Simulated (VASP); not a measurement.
A run of VASP 6.6.1 is set up as follows.

INCAR

```
  PREC = Accurate
  ENCUT = 1340
  EDIFF = 1E-6
  ISMEAR = -1
  SIGMA = 0.05
  LREAL = F
  LASPH = T
  NELM = 120
  ALGO = Normal
  ISIF = 2
  LWAVE = F
  LCHARG = F
  GGA = LIBXC
  LIBXC1 = GGA_X_B88
  LIBXC2 = GGA_C_PBE
  NBANDS = 26
  GGA_COMPAT = F
```

File KPOINTS:

```
Automatic mesh
0
Gamma
  9 9 5
```

The input POSCAR:

```
ZnO
1.0
    3.2053930491      0.0000000000      0.0000000000
   -1.6026965246      2.7759518096      0.0000000000
    0.0000000000      0.0000000000      5.1353529565
Zn O
2 2
Direct
    0.6666666667      0.3333333333      0.0000000000
    0.3333333333      0.6666666667      0.5000000000
    0.3333333333      0.6666666667      0.8790100000
    0.6666666667      0.3333333333      0.3790100000
```

Potentials or basis: VASP PAW PBE potentials, release 64 (Zn, O_h).

Launch:

```console
$ cat potpaw_PBE.64/Zn/POTCAR potpaw_PBE.64/O_h/POTCAR > POTCAR
$ mpirun -np 1 vasp_std > vasp.out
```

Problem. Estimate the band gap on the k mesh.

Solution. 0.87 eV.

Problem. Predict the pressure.

Solution. 12.1 GPa.

Problem. Predict the largest force.

Solution. 0.087 eV/Å.

Forces in eV/Å, atoms in the order of the input:
```
Zn   0.000  0.000 -0.087
Zn   0.000  0.000 -0.087
O    0.000  0.000  0.087
O    0.000  0.000  0.087
```

Caveat: the cell stands under pressure; the PAW data sets were made with another functional, which shifts forces and pressure a little.

Timing: the VASP run behind this (4 atoms in its input) took 93 s (wall time) on one MPI rank of Intel Xeon 6975P-C (Granite Rapids). The host was shared with other jobs.
